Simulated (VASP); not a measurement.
# SiO2 (P4_2nm) in VASP: single point with PBE

Aim: the single point of SiO2 with PBE.

Everything below comes from runs of VASP 6.6.1. Logs are shortened: lines on timing, memory, paths and dates and some standing lists are left out, and cuts for length are marked.

### Step 1. The cell of the first run

Symmetry: P4_2nm, No. 102, tetragonal system. Conventional cell: a = 4.230 Å, b = 4.230 Å, c = 2.690 Å, α = 90.00°, β = 90.00°, γ = 90.00°. Si (site symmetry 2mm) has 6 O at 1.70 to 1.84 Å within 2.3 Å. Within 2.4 Å of O (site symmetry m) lie 3 Si at 1.70 to 1.84 Å and 1 O at 2.31 Å.

### Step 2. Single point, PBE

File INCAR:

```
PREC = Accurate
ENCUT = 600
EDIFF = 1E-6
ISMEAR = 0
SIGMA = 0.01
LREAL = False
LASPH = True
NELM = 120
ALGO = Normal
ISIF = 2
LWAVE = False
LCHARG = False
GGA = PE
NBANDS = 25
GGA_COMPAT = False
```

File KPOINTS:

```
regular mesh
0
Gamma
  4 4 6
```

File POSCAR:

```
SiO2
1.0
    4.2300000000      0.0000000000      0.0000000000
    0.0000000000      4.2300000000      0.0000000000
    0.0000000000      0.0000000000      2.6900000000
Si O
2 4
Direct
    0.0000000000      0.0000000000     -0.0185873606
    0.5000000000      0.5000000000      0.4814126394
    0.3070000000      0.3070000000      0.0163143328
    0.6930000000      0.6930000000      0.0163143328
    0.8070000000      0.1930000000      0.5163143328
    0.1930000000      0.8070000000      0.5163143328
```

Potentials or basis: VASP PAW PBE potentials, release 64 (Si, O).

On the command line:

```sh
> cat potpaw_PBE.64/Si/POTCAR potpaw_PBE.64/O/POTCAR > POTCAR
> mpirun -np 1 vasp_std > vasp.out
```

OUTCAR:

```text
PREC = Accurate
   ENCUT = 600
   EDIFF = 1E-6
   ISMEAR = 0
   LREAL = False
   LASPH = True
   NELM = 120
   ISIF = 2
   GGA = PE

 ion  position               nearest neighbor table
   1  0.000  0.000  0.981-   5 1.70   6 1.70   3 1.84   4 1.84   5 1.84   6 1.84
   2  0.500  0.500  0.481-   3 1.70   4 1.70   5 1.84   6 1.84   3 1.84   4 1.84
   3  0.307  0.307  0.016-   2 1.70   1 1.84   2 1.84
   4  0.693  0.693  0.016-   2 1.70   1 1.84   2 1.84
   5  0.807  0.193  0.516-   1 1.70   2 1.84   1 1.84
   6  0.193  0.807  0.516-   1 1.70   2 1.84   1 1.84

  LATTYP: Found a simple tetragonal cell.
 ALAT       =     4.2300000000
 C/A-ratio  =     0.6359338061

  Lattice vectors:

 A1 = (   4.2300000000,   0.0000000000,   0.0000000000)
 A2 = (   0.0000000000,   4.2300000000,   0.0000000000)
 A3 = (   0.0000000000,   0.0000000000,   2.6900000000)

Analysis of symmetry for initial positions (statically):
=====================================================================
 Subroutine PRICEL returns:
 Original cell was already a primitive cell.

 Routine SETGRP: Setting up the symmetry group for a
 simple tetragonal supercell.

 Subroutine GETGRP returns: Found  8 space group operations
 (whereof  4 operations were pure point group operations)
 out of a pool of 16 trial point group operations.

The static configuration has the point symmetry C_2v.
 The point group associated with its full space group is C_4v.

Analysis of symmetry for dynamics (positions and initial velocities):
=====================================================================
 Subroutine PRICEL returns:
 Original cell was already a primitive cell.

 Routine SETGRP: Setting up the symmetry group for a
 simple tetragonal supercell.

 Subroutine GETGRP returns: Found  8 space group operations
 (whereof  4 operations were pure point group operations)
 out of a pool of 16 trial point group operations.

The dynamic configuration has the point symmetry C_2v.
 The point group associated with its full space group is C_4v.

 Subroutine INISYM returns: Found  8 space group operations
 (whereof  4 operations are pure point group operations),
 and found     1 'primitive' translations

----------------------------------------------------------------------------------------

                                     Primitive cell

  volume of cell :      48.1319

  direct lattice vectors                    reciprocal lattice vectors
     4.230000000  0.000000000  0.000000000     0.236406619  0.000000000  0.000000000
     0.000000000  4.230000000  0.000000000     0.000000000  0.236406619  0.000000000
     0.000000000  0.000000000  2.690000000     0.000000000  0.000000000  0.371747212

  length of vectors
     4.230000000  4.230000000  2.690000000     0.236406619  0.236406619  0.371747212

  position of ions in fractional coordinates (direct lattice)
     0.000000000  0.000000000  0.981412639
     0.500000000  0.500000000  0.481412639
     0.307000000  0.307000000  0.016314333
     0.693000000  0.693000000  0.016314333
     0.807000000  0.193000000  0.516314333
     0.193000000  0.807000000  0.516314333

  ion indices of the primitive-cell ions
   primitive index   ion index
                 1           1
                 2           2
                 3           3
                 4           4
                 5           5
                 6           6

----------------------------------------------------------------------------------------

 KPOINTS: regular mesh

Automatic generation of k-mesh.
 Grid dimensions read from file:
 generate k-points for:    4    4    6

 Generating k-lattice:

  Cartesian coordinates                     Fractional coordinates (reciprocal lattice)
     0.059101655  0.000000000  0.000000000     0.250000000  0.000000000  0.000000000
     0.000000000  0.059101655  0.000000000     0.000000000  0.250000000  0.000000000
     0.000000000  0.000000000  0.061957869     0.000000000  0.000000000  0.166666667

  Length of vectors
     0.059101655  0.059101655  0.061957869

  Shift w.r.t. Gamma in fractional coordinates (k-lattice)
     0.000000000  0.000000000  0.000000000

 Subroutine IBZKPT returns following result:
 ===========================================

 Found     24 irreducible k-points:

 Following reciprocal coordinates:
            Coordinates               Weight
  0.000000  0.000000  0.000000      1.000000
  0.250000  0.000000  0.000000      4.000000
  0.500000  0.000000  0.000000      2.000000
  0.250000  0.250000  0.000000      4.000000
  0.500000  0.250000  0.000000      4.000000
  0.500000  0.500000  0.000000      1.000000
[... 16 lines left out ...]
  0.500000  0.250000  0.500000      4.000000
  0.500000  0.500000  0.500000      1.000000
   k-points           NKPTS =     24   k-points in BZ     NKDIM =     24   number of bands    NBANDS=     25
   number of dos      NEDOS =    301   number of ions     NIONS =      6
   total plane-waves  NPLWV =  31104
   dimension x,y,z NGX =    36 NGY =   36 NGZ =   24
   dimension x,y,z NGXF=    72 NGYF=   72 NGZF=   48
   ions per type =               2   4
   NGX,Y,Z   is equivalent  to a cutoff of  14.15, 14.15, 14.83 a.u.
   NGXF,Y,Z  is equivalent  to a cutoff of  28.30, 28.30, 29.66 a.u.
 SYSTEM =  unknown system
   PREC   = accura    normal or accurate (medium, high low for compatibility)
   ISTART =      0    job   : 0-new  1-cont  2-samecut
   ICHARG =      2    charge: 1-file 2-atom 10-const
   ISPIN  =      1    spin polarized calculation?
   LNONCOLLINEAR =      F non collinear calculations
   LSORBIT =      F    spin-orbit coupling
   LASPH  =      T    aspherical Exc in radial PAW
   ENCUT  =  600.0 eV  44.10 Ry    6.64 a.u.   8.45  8.45  5.37*2*pi/ulx,y,z
   NELM   =    120;   NELMIN=  2; NELMDL= -5     # of ELM steps
   EDIFF  = 0.1E-05   stopping-criterion for ELM
   LREAL  =      F    real-space projection
   EDIFFG = 0.1E-04   stopping-criterion for IOM
   NSW    =      0    number of steps for IOM
   IBRION =     -1    ionic relax: 0-MD 1-quasi-New 2-CG
   NFREE  =      0    steps in history (QN), initial steepest desc. (CG)
   ISIF   =      2    stress and relaxation
   ISYM   =      2    0-nonsym 1-usesym 2-fastsym
   POTIM  = 0.5000    time-step for ionic-motion
   TEBEG  =    0.0;   TEEND  =   0.0 temperature during run
   PSTRESS=    0.0 pullay stress
   NELECT =      32.0000    total number of electrons
   NUPDOWN=      -1.0000    fix difference up-down
   EMIN   =  10.00;   EMAX   =-10.00  energy-range for DOS
   EFERMI =   0.00;   METHOD = LEGACY
   ISMEAR =     0;   SIGMA  =   0.01  broadening in eV -4-tet -1-fermi 0-gaus
   EFERMI_NEDOS =   21; number of points for ismear=-14 and -15
   IALGO  =     38    algorithm
   IMIX   =      4    mixing-type and parameters
     AMIX     =   0.40;   BMIX     =  1.00
     AMIX_MAG =   1.60;   BMIX_MAG =  1.00
  volume/ion in A,a.u.               =       8.02        54.14
  Fermi-wavevector in a.u.,A,eV,Ry     =   1.428830  2.700097 27.777035  2.041554
  Thomas-Fermi vector in A             =   2.548849
   LORBIT       =      0    0 simple, 1 ext, 2 COOP (PROOUT), +10 PAW based schemes
   GGA     = PE    functional components
   LHFCALC =     F    Hartree Fock is set to
   AEXX    =    0.0000 exact exchange contribution
   IVDW    =     0    specifies the selected vdW correction
   LEPSILON=     F    determine dielectric tensor
   LRPA    =     F    only Hartree local field effects (RPA)
 non-spin polarized calculation
 Gauss-broadening in eV      SIGMA  =   0.01
  energy-cutoff  :      600.00
  volume of cell :       48.13
 maximum number of plane-waves:      1634
 NGX is ok and might be reduce to    36

 number of electron      32.0000013 magnetization

 Free energy of the ion-electron system (eV)
  ---------------------------------------------------
  ext. energy  EPLUGINS =         0.00000000
  ---------------------------------------------------
  free energy    TOTEN  =       -46.13264873 eV

  energy without entropy =      -46.13264873  energy(sigma->0) =      -46.13264873

 E-fermi :   7.8729     XC(G=0): -12.0917

 val. band max:        7.7469386370   @ k =   0.0000   0.0000   0.0000
 cond. band min:      12.7677266812   @ k =   0.0000   0.0000   0.0000
 fundamental gap:      5.0207880443
 Fermi energy:         7.8728874677

 k-point     1 :       0.0000    0.0000    0.0000
  band No.  band energies     occupation
      1     -14.4874      2.00000
      2     -11.0189      2.00000
      3     -11.0189      2.00000
      4     -10.8712      2.00000
      5      -2.8429      2.00000
      6       1.4728      2.00000
[... 17 lines left out ...]
     24      21.4679      0.00000
     25      23.0141      0.00000

 k-point     2 :       0.2500    0.0000    0.0000
  band No.  band energies     occupation
      1     -14.1780      2.00000
      2     -12.0873      2.00000
      3     -10.8716      2.00000
      4     -10.4178      2.00000
      5      -2.4240      2.00000
      6       0.2033      2.00000
[... 17 lines left out ...]
     24      21.0790      0.00000
     25      22.5652      0.00000

 k-point     3 :       0.5000    0.0000    0.0000
  band No.  band energies     occupation
      1     -13.3084      2.00000
      2     -13.3084      2.00000
      3     -10.5478      2.00000
      4     -10.5478      2.00000
      5      -1.3344      2.00000
      6      -1.3344      2.00000
[... 552 lines left out ...]
 k-point    23 :       0.5000    0.2500    0.5000
  band No.  band energies     occupation
      1     -11.6802      2.00000
      2     -11.6289      2.00000
      3     -10.4785      2.00000
      4     -10.4784      2.00000
      5      -2.4389      2.00000
      6      -2.1066      2.00000
[... 17 lines left out ...]
     24      21.4808      0.00000
     25      22.8344      0.00000

 k-point    24 :       0.5000    0.5000    0.5000
  band No.  band energies     occupation
      1     -11.6570      2.00000
      2     -11.5830      2.00000
      3     -10.4536      2.00000
      4     -10.4536      2.00000
      5      -2.9237      2.00000
      6      -2.5697      2.00000
[... 17 lines left out ...]
     24      22.0848      0.00000
     25      22.6100      0.00000

------------------------ aborting loop because EDIFF is reached ----------------------------------------

  FORCE on cell =-STRESS in cart. coord.  units (eV):
  Direction    XX          YY          ZZ          XY          YZ          ZX
  --------------------------------------------------------------------------------------
  -------------------------------------------------------------------------------------
  Total        0.7139332      0.7139332      1.1907502      0.0000000      0.0000000      0.0000000
  in kB       23.7648546     23.7648546     39.6367660      0.0000000      0.0000000      0.0000000
  external PRESSURE =      29.0554917 kB  Pullay stress =       0.0000000 kB

 VOLUME and BASIS-vectors are now :
 -----------------------------------------------------------------------------
  energy-cutoff  :      600.00
  volume of cell :       48.13
      direct lattice vectors                 reciprocal lattice vectors
     4.230000000  0.000000000  0.000000000     0.236406619  0.000000000  0.000000000
     0.000000000  4.230000000  0.000000000     0.000000000  0.236406619  0.000000000
     0.000000000  0.000000000  2.690000000     0.000000000  0.000000000  0.371747212

 POSITION                                       TOTAL-FORCE (eV/Angst)
 -----------------------------------------------------------------------------------
      0.00000      0.00000      2.64000        -0.000000     -0.000000      2.113669
      2.11500      2.11500      1.29500        -0.000000     -0.000000      2.113669
      1.29861      1.29861      0.04389        -0.236495     -0.236495     -1.056834
      2.93139      2.93139      0.04389         0.236495      0.236495     -1.056834
      3.41361      0.81639      1.38889        -0.236495      0.236495     -1.056834
      0.81639      3.41361      1.38889         0.236495     -0.236495     -1.056834
 -----------------------------------------------------------------------------------
    total drift:                               -0.000000     -0.000000     -0.001380

  FREE ENERGIE OF THE ION-ELECTRON SYSTEM (eV)
  ---------------------------------------------------
  free  energy   TOTEN  =       -46.1326487251 eV

  energy  without entropy=      -46.1326487251  energy(sigma->0) =      -46.13264873
```

Run time: 18 s. Hardware: 1 thread of Intel Xeon 8481C, shared host; peak memory 0.18 GiB.

What came out:

- Free energy: -46.1326 eV
- Pressure: 2.9 GPa
- Largest force: 2.114 eV/Å
- Band gap on the k mesh: 5.02 eV

Forces on the atoms (eV/Å):
```
Si   0.000  0.000  2.114
Si   0.000  0.000  2.114
O   -0.236 -0.236 -1.057
O    0.236  0.236 -1.057
O   -0.236  0.236 -1.057
O    0.236 -0.236 -1.057
```

Caveat: forces of over 1 eV/Å act on the atoms, so gaps and moduli don't describe the material at rest.
